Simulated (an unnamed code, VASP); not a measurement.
Two plane-wave programs on SnO2

```
CELL_PARAMETERS angstrom
-2.89181 2.89181 4.01113
2.89181 -2.89181 4.01113
2.89181 2.89181 -4.01113
ATOMIC_POSITIONS crystal
Sn 0.00000 0.00000 0.00000
Sn 0.75000 0.25000 0.50000
O 0.37500 0.26744 0.39244
O 0.01744 0.62500 0.89244
O 0.73256 0.12500 0.10756
O 0.87500 0.98256 0.60756
```

Alike in both runs: functional r2SCAN; k mesh 6 × 6 × 6; occupations gaussian, width 0.02 eV; no spin polarisation.

The unnamed code relaxed the structure, and its values are those at the end. VASP's run is a single point on that final structure, the one shown.

|  | VASP | unnamed code |
| --- | --- | --- |
| version | VASP 6.6.1 | unnamed code |
| potentials or method | VASP PAW PBE potentials, release 64 (Sn_d, O) | scalar-relativistic, plane waves, PAW |
| plane-wave cutoff (eV) | 520 | 500 |
| valence electrons in the cell | 52 | 52 |

|  | VASP | unnamed code | unnamed code less VASP |
| --- | --- | --- | --- |
| gap on the k mesh at the Fermi level (eV) | 2.97 | 2.96 | -0.004 |
| least direct gap on the mesh (eV) | 2.97 | 2.96 | -0.004 |
| pressure (GPa) | 0.6 | 0.0 | -0.56 |
| rms of the force components (eV/Å) | 0.036 | 0.001 | -0.0351 |

VASP's potentials were made for PBE, not for r2SCAN.

Cost of the runs:

- unnamed code: 139 s of wall time on 1 thread of a virtual AMD Turin (Zen 5), started by `dft run input.yaml --threads 1 --pin off --max-ram 2560MiB --backend cpu --events-out ev --progress --plain --runs-dir out`.

Each run was timed once on a host shared with other jobs, which can slow it. The unnamed code's time covers its whole relaxation, of 7 steps. The unnamed code was a development build.
